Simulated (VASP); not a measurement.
# AlGa15N15 (a cell with a defect) in VASP: single point with PBE

Aim: the single point of AlGa15N15 (a cell with a defect) with PBE.

All numbers are computed with VASP 6.6.1; they aren't measurements. Logs are shortened: lines on timing, memory, paths and dates and some standing lists are left out, and cuts for length are marked.

### 1 The cell of the first run

The cell holds a defect, 31 atoms: a = 6.437 Å, b = 6.437 Å, c = 10.487 Å, α = 90.00°, β = 90.00°, γ = 120.00°.

### 2 Single point, PBE

INCAR reads:

```
PREC = Accurate ; ENCUT = 520
EDIFF = 1E-6 ; ISMEAR = -1
SIGMA = 0.01 ; LREAL = Auto
LASPH = True ; NELM = 120
ALGO = Normal ; ISIF = 2
LWAVE = False ; LCHARG = False
GGA = PE ; NELECT = 270.0
NBANDS = 158 ; GGA_COMPAT = False
```

KPOINTS reads:

```
Automatic mesh
0
Gamma
  2 2 2
  0.5 0.5 0.5
```

POSCAR reads:

```
AlGa15N15
1.0
    6.4372426900      0.0000000000      0.0000000000
   -3.2186213500      5.5748157000      0.0000000000
    0.0000000000      0.0000000000     10.4870679900
Ga N Al
15 15 1
Direct
    0.3373359700      0.1617648300      0.2074575300
    0.2090417100      0.3609119100      0.5171404700
    0.2912895000      0.1469059600      0.7444025000
    0.1578488500      0.3330161400      0.9929466500
    0.3421501800      0.6660775000      0.2450056700
    0.1745101000      0.8085363700      0.5078023700
    0.3093928700      0.6611143600      0.7554988600
    0.1510713200      0.8228705000      0.9912351400
    0.8466532000      0.1639188200      0.2459117300
    0.8193779600      0.1328151800      0.7595329500
    0.6580423000      0.3294454400      0.9941273100
    0.8411486800      0.6710540100      0.2450952500
    0.6906137800      0.8491336600      0.4963798400
    0.7989262500      0.6617727300      0.7448665500
    0.6524412400      0.8245624600      1.0010811000
    0.1744707900      0.3348116900      0.1835649100
    0.3230735800      0.1605671100      0.9311625800
    0.1271037600      0.3317501300      0.6953794700
    0.3599915400      0.6789188500      0.4351633400
    0.1685507700      0.8256559100      0.1832855900
    0.3239078000      0.6640551400      0.9385213500
    0.1258823600      0.8077468500      0.6859384400
    0.8780537400      0.1841293300      0.4373916300
    0.6759849200      0.3333503300      0.1904498000
    0.8185868600      0.1583914200      0.9395888400
    0.4990114400      0.2869017000      0.6002395100
    0.8618240900      0.6838874100      0.4342442400
    0.6731332000      0.8330863400      0.1870585400
    0.8148495500      0.6558936000      0.9303895800
    0.6354142000      0.8262991100      0.6837785300
    0.7351593700      0.3636044100      0.4864628800
```

Potentials or basis: VASP PAW PBE potentials, release 64 (Ga_d, N, Al).

The run is started by

```sh
$ cat potpaw_PBE.64/Ga_d/POTCAR potpaw_PBE.64/N/POTCAR potpaw_PBE.64/Al/POTCAR > POTCAR
$ mpirun -np 1 vasp_std > vasp.out
```

OUTCAR:

```text
PREC = Accurate
   ENCUT = 520
   EDIFF = 1E-6
   ISMEAR = -1
   LREAL = Auto
   LASPH = True
   NELM = 120
   ISIF = 2
   GGA = PE
   NELECT = 270.0

 ion  position               nearest neighbor table
   1  0.337  0.162  0.207-  16 1.89  20 1.89  24 1.90  11 2.86
   2  0.209  0.361  0.517-  18 1.93  19 1.97  23 2.03  26 2.32  31 3.08
   3  0.291  0.147  0.744-  26 1.92  17 1.97  22 1.99  18 2.01
   4  0.158  0.333  0.993-  21 1.93  25 1.97  17 1.99  16 2.00
   5  0.342  0.666  0.245-  28 1.94  16 1.96  20 1.97  19 2.00
   6  0.175  0.809  0.508-  22 1.89  27 1.92  19 1.92  31 2.86
   7  0.309  0.661  0.755-  21 1.92  18 1.94  30 1.97  22 1.98
   8  0.151  0.823  0.991-  21 1.93  29 1.98  17 1.99  20 2.02
   9  0.847  0.164  0.246-  16 1.94  28 1.95  24 1.98  23 2.02  31 3.07
  10  0.819  0.133  0.760-  18 1.87  30 1.89  25 1.90
  11  0.658  0.329  0.994-  25 1.94  29 1.94  17 1.98  24 2.06   1 2.86
  12  0.841  0.671  0.245-  20 1.94  28 1.94  24 1.97  27 1.99  31 3.07
  13  0.691  0.849  0.496-  19 1.95  23 1.97  27 1.99  30 1.99
  14  0.799  0.662  0.745-  22 1.93  30 1.94  29 1.95
  15  0.652  0.825  0.001-  21 1.95  28 1.95  25 1.97  29 1.99
  16  0.174  0.335  0.184-   1 1.89   9 1.94   5 1.96   4 2.00
  17  0.323  0.161  0.931-   3 1.97  11 1.98   8 1.99   4 1.99
  18  0.127  0.332  0.695-  10 1.87   2 1.93   7 1.94   3 2.01
  19  0.360  0.679  0.435-   6 1.92  13 1.95   2 1.97   5 2.00
  20  0.169  0.826  0.183-   1 1.89  12 1.94   5 1.97   8 2.02
  21  0.324  0.664  0.939-   7 1.92   8 1.93   4 1.93  15 1.95
  22  0.126  0.808  0.686-   6 1.89  14 1.93   7 1.98   3 1.99
  23  0.878  0.184  0.437-  31 1.87  13 1.97   9 2.02   2 2.03
  24  0.676  0.333  0.190-   1 1.90  12 1.97   9 1.98  11 2.06
  25  0.819  0.158  0.940-  10 1.90  11 1.94  15 1.97   4 1.97
  26  0.499  0.287  0.600-  31 1.80   3 1.92   2 2.32
  27  0.862  0.684  0.434-  31 1.88   6 1.92  13 1.99  12 1.99
  28  0.673  0.833  0.187-  12 1.94   5 1.94   9 1.95  15 1.95
  29  0.815  0.656  0.930-  11 1.94  14 1.95   8 1.98  15 1.99
  30  0.635  0.826  0.684-  10 1.89  14 1.94   7 1.97  13 1.99
  31  0.735  0.364  0.486-  26 1.80  23 1.87  27 1.88   6 2.86  12 3.07   9 3.07   2 3.08

  LATTYP: Found a hexagonal cell.
 ALAT       =     6.4372426900
 C/A-ratio  =     1.6291242221

  Lattice vectors:

 A1 = (   6.4372426900,   0.0000000000,   0.0000000000)
 A2 = (  -3.2186213500,   5.5748157000,   0.0000000000)
 A3 = (   0.0000000000,   0.0000000000,  10.4870679900)

Analysis of symmetry for initial positions (statically):
=====================================================================
 Subroutine PRICEL returns:
 Original cell was already a primitive cell.

 Routine SETGRP: Setting up the symmetry group for a
 hexagonal supercell.

 Subroutine GETGRP returns: Found  1 space group operations
 (whereof  1 operations were pure point group operations)
 out of a pool of 24 trial point group operations.

The static configuration has the point symmetry C_1 .

Analysis of symmetry for dynamics (positions and initial velocities):
=====================================================================
 Subroutine PRICEL returns:
 Original cell was already a primitive cell.

 Routine SETGRP: Setting up the symmetry group for a
 hexagonal supercell.

 Subroutine GETGRP returns: Found  1 space group operations
 (whereof  1 operations were pure point group operations)
 out of a pool of 24 trial point group operations.

The dynamic configuration has the point symmetry C_1 .

 Subroutine INISYM returns: Found  1 space group operations
 (whereof  1 operations are pure point group operations),
 and found     1 'primitive' translations

----------------------------------------------------------------------------------------

                                     Primitive cell

  volume of cell :     376.3436

  direct lattice vectors                    reciprocal lattice vectors
     6.437242690  0.000000000  0.000000000     0.155346015  0.089689064  0.000000000
    -3.218621350  5.574815700  0.000000000     0.000000000  0.179378127  0.000000000
     0.000000000  0.000000000 10.487067990     0.000000000  0.000000000  0.095355537

  length of vectors
     6.437242690  6.437242693 10.487067990     0.179378127  0.179378127  0.095355537

  position of ions in fractional coordinates (direct lattice)
     0.337335970  0.161764830  0.207457530
     0.209041710  0.360911910  0.517140470
     0.291289500  0.146905960  0.744402500
     0.157848850  0.333016140  0.992946650
     0.342150180  0.666077500  0.245005670
     0.174510100  0.808536370  0.507802370
[... 23 lines left out ...]
     0.635414200  0.826299110  0.683778530
     0.735159370  0.363604410  0.486462880

  ion indices of the primitive-cell ions
   primitive index   ion index
                 1           1
                 2           2
                 3           3
                 4           4
                 5           5
                 6           6
[... 23 lines left out ...]
                30          30
                31          31

----------------------------------------------------------------------------------------

 KPOINTS: Automatic mesh

Automatic generation of k-mesh.
 Grid dimensions read from file:
 generate k-points for:    2    2    2

 Generating k-lattice:

  Cartesian coordinates                     Fractional coordinates (reciprocal lattice)
     0.077673008  0.044844532  0.000000000     0.500000000 -0.000000000  0.000000000
     0.000000000  0.089689064  0.000000000     0.000000000  0.500000000  0.000000000
     0.000000000  0.000000000  0.047677769     0.000000000  0.000000000  0.500000000

  Length of vectors
     0.089689064  0.089689064  0.047677769

  Shift w.r.t. Gamma in fractional coordinates (k-lattice)
     0.500000000  0.500000000  0.500000000

 Subroutine IBZKPT returns following result:
 ===========================================

 Found     12 irreducible k-points:

 Following reciprocal coordinates:
            Coordinates               Weight
  0.250000  0.250000  0.250000      2.000000
 -0.250000  0.500000  0.250000      2.000000
  0.500000  0.250000  0.250000      2.000000
 -0.250000 -0.250000  0.250000      2.000000
  0.250000  0.500000  0.250000      2.000000
  0.500000 -0.250000  0.250000      2.000000
 -0.250000  0.250000  0.250000      2.000000
 -0.250000  0.000000  0.250000      2.000000
  0.000000 -0.250000  0.250000      2.000000
  0.250000 -0.250000  0.250000      2.000000
  0.250000  0.000000  0.250000      2.000000
  0.000000  0.250000  0.250000      2.000000
   k-points           NKPTS =     12   k-points in BZ     NKDIM =     12   number of bands    NBANDS=    158
   number of dos      NEDOS =    301   number of ions     NIONS =     31
   total plane-waves  NPLWV = 184320
   dimension x,y,z NGX =    48 NGY =   48 NGZ =   80
   dimension x,y,z NGXF=    96 NGYF=   96 NGZF=  160
   ions per type =              15  15   1
   NGX,Y,Z   is equivalent  to a cutoff of  12.40, 12.40, 12.68 a.u.
   NGXF,Y,Z  is equivalent  to a cutoff of  24.79, 24.79, 25.36 a.u.
 SYSTEM =  unknown system
   PREC   = accura    normal or accurate (medium, high low for compatibility)
   ISTART =      0    job   : 0-new  1-cont  2-samecut
   ICHARG =      2    charge: 1-file 2-atom 10-const
   ISPIN  =      1    spin polarized calculation?
   LNONCOLLINEAR =      F non collinear calculations
   LSORBIT =      F    spin-orbit coupling
   LASPH  =      T    aspherical Exc in radial PAW
   ENCUT  =  520.0 eV  38.22 Ry    6.18 a.u.  11.97 11.97 19.50*2*pi/ulx,y,z
   NELM   =    120;   NELMIN=  2; NELMDL= -5     # of ELM steps
   EDIFF  = 0.1E-05   stopping-criterion for ELM
   LREAL  =      T    real-space projection
   EDIFFG = 0.1E-04   stopping-criterion for IOM
   NSW    =      0    number of steps for IOM
   IBRION =     -1    ionic relax: 0-MD 1-quasi-New 2-CG
   NFREE  =      0    steps in history (QN), initial steepest desc. (CG)
   ISIF   =      2    stress and relaxation
   ISYM   =      2    0-nonsym 1-usesym 2-fastsym
   POTIM  = 0.5000    time-step for ionic-motion
   TEBEG  =    0.0;   TEEND  =   0.0 temperature during run
   PSTRESS=    0.0 pullay stress
   NELECT =     270.0000    total number of electrons
   NUPDOWN=      -1.0000    fix difference up-down
   EMIN   =  10.00;   EMAX   =-10.00  energy-range for DOS
   EFERMI =   0.00;   METHOD = LEGACY
   ISMEAR =    -1;   SIGMA  =   0.01  broadening in eV -4-tet -1-fermi 0-gaus
   EFERMI_NEDOS =   21; number of points for ismear=-14 and -15
   IALGO  =     38    algorithm
   IMIX   =      4    mixing-type and parameters
     AMIX     =   0.40;   BMIX     =  1.00
     AMIX_MAG =   1.60;   BMIX_MAG =  1.00
  volume/ion in A,a.u.               =      12.14        81.93
  Fermi-wavevector in a.u.,A,eV,Ry     =   1.465552  2.769492 29.223177  2.147843
  Thomas-Fermi vector in A             =   2.581395
   LORBIT       =      0    0 simple, 1 ext, 2 COOP (PROOUT), +10 PAW based schemes
   GGA     = PE    functional components
   LHFCALC =     F    Hartree Fock is set to
   AEXX    =    0.0000 exact exchange contribution
   IVDW    =     0    specifies the selected vdW correction
   LEPSILON=     F    determine dielectric tensor
   LRPA    =     F    only Hartree local field effects (RPA)
 non-spin polarized calculation
  energy-cutoff  :      520.00
  volume of cell :      376.34
 maximum number of plane-waves:     10144
   NGX = 23   NGY = 23   NGZ = 39

 number of electron     270.0000001 magnetization

 Free energy of the ion-electron system (eV)
  ---------------------------------------------------
  ext. energy  EPLUGINS =         0.00000000
  ---------------------------------------------------
  free energy    TOTEN  =      -200.61950942 eV

  energy without entropy =     -200.61950942  energy(sigma->0) =     -200.61950942

 E-fermi :   4.9242     XC(G=0): -11.1959

 val. band max:        4.6643631746   @ k =  -0.2500   0.0000   0.2500
 cond. band min:       5.9521692293   @ k =  -0.2500   0.0000   0.2500
 fundamental gap:      1.2878060547
 Fermi energy:         4.9242330265

 k-point     1 :       0.2500    0.2500    0.2500
  band No.  band energies     occupation
      1     -10.6477      2.00000
      2     -10.4832      2.00000
      3     -10.3781      2.00000
      4     -10.3359      2.00000
      5     -10.2446      2.00000
      6     -10.1637      2.00000
[... 1789 lines left out ...]
    146       9.8967      0.00000
    147      10.0539      0.00000
 [bands above 147 left out]

------------------------ aborting loop because EDIFF is reached ----------------------------------------

  FORCE on cell =-STRESS in cart. coord.  units (eV):
  Direction    XX          YY          ZZ          XY          YZ          ZX
  --------------------------------------------------------------------------------------
  -------------------------------------------------------------------------------------
  Total      -25.1488219    -22.5777450    -25.1582795      0.8305577     -3.4892374     -6.6750001
  in kB     -107.0640694    -96.1184292   -107.1043326      3.5358670    -14.8544516    -28.4169446
  external PRESSURE =    -103.4289437 kB  Pullay stress =       0.0000000 kB

 VOLUME and BASIS-vectors are now :
 -----------------------------------------------------------------------------
  energy-cutoff  :      520.00
  volume of cell :      376.34
      direct lattice vectors                 reciprocal lattice vectors
     6.437242690  0.000000000  0.000000000     0.155346015  0.089689064  0.000000000
    -3.218621350  5.574815700  0.000000000     0.000000000  0.179378127  0.000000000
     0.000000000  0.000000000 10.487067990     0.000000000  0.000000000  0.095355537

 POSITION                                       TOTAL-FORCE (eV/Angst)
 -----------------------------------------------------------------------------------
      1.65085      0.90181      2.17562        -0.022083      0.016867      0.057484
      0.18401      2.01202      5.42329         0.001715     -0.109914     -0.050446
      1.40227      0.81897      7.80660        -0.035746     -0.054507      0.050561
     -0.05574      1.85650     10.41310         0.054022     -0.037429      0.080878
      0.05865      3.71326      2.56939        -0.048784      0.021337      0.095092
     -1.47901      4.50744      5.32536         0.093898      0.124956     -0.157244
[... 23 lines left out ...]
      1.43077      4.60647      7.17083         0.154535     -0.025335     -0.106900
      3.56209      2.02703      5.10157        -0.014896     -0.042116     -0.064468
 -----------------------------------------------------------------------------------
    total drift:                               -0.004382     -0.005463     -0.002272

  FREE ENERGIE OF THE ION-ELECTRON SYSTEM (eV)
  ---------------------------------------------------
  free  energy   TOTEN  =      -200.6195094168 eV

  energy  without entropy=     -200.6195094168  energy(sigma->0) =     -200.61950942
```

Wall time 42 min (1 thread of Intel Xeon 8259CL, shared host); peak memory 0.73 GiB.

Results:

```yaml
Free_energy: -200.6195 eV
Largest_force: 0.470 eV/Å
```

Forces in eV/Å, atoms in the order of the input:
```
Ga  -0.022  0.017  0.057
Ga   0.002 -0.110 -0.050
Ga  -0.036 -0.055  0.051
Ga   0.054 -0.037  0.081
Ga  -0.049  0.021  0.095
Ga   0.094  0.125 -0.157
Ga  -0.104  0.006  0.050
Ga   0.098 -0.008  0.079
Ga  -0.038  0.046  0.096
Ga  -0.046  0.072  0.028
Ga   0.047 -0.058  0.042
Ga  -0.052  0.020  0.047
Ga   0.015 -0.015  0.062
Ga   0.026  0.091  0.104
Ga   0.042 -0.004  0.052
N   -0.031 -0.018 -0.092
N   -0.017 -0.001  0.010
N   -0.009 -0.001 -0.015
N   -0.079  0.013 -0.041
N    0.040  0.127 -0.154
N   -0.016 -0.018 -0.059
N    0.111 -0.066  0.452
N   -0.028 -0.027 -0.023
N   -0.064 -0.089  0.004
N    0.031 -0.007 -0.037
N   -0.083  0.129 -0.327
N   -0.009 -0.073 -0.158
N    0.010  0.006 -0.006
N   -0.026 -0.016 -0.018
N    0.155 -0.025 -0.107
Al  -0.015 -0.042 -0.064
```

Levels at points of the mesh, in eV from the Fermi level:
| k point | band 133 | band 134 | band 135 | band 136 | band 137 | band 138 |
| --- | --- | --- | --- | --- | --- | --- |
| (0.25, 0.25, 0.25) | -0.88 | -0.71 | -0.59 | 1.65 | 2.52 | 3.19 |

Caveat: the k points lie up to 0.56 Å⁻¹ apart; the cell carries a net charge on a neutralising background, which shifts energy and pressure; the cell is charged against a uniform background, so pressure and absolute levels hang on convention.
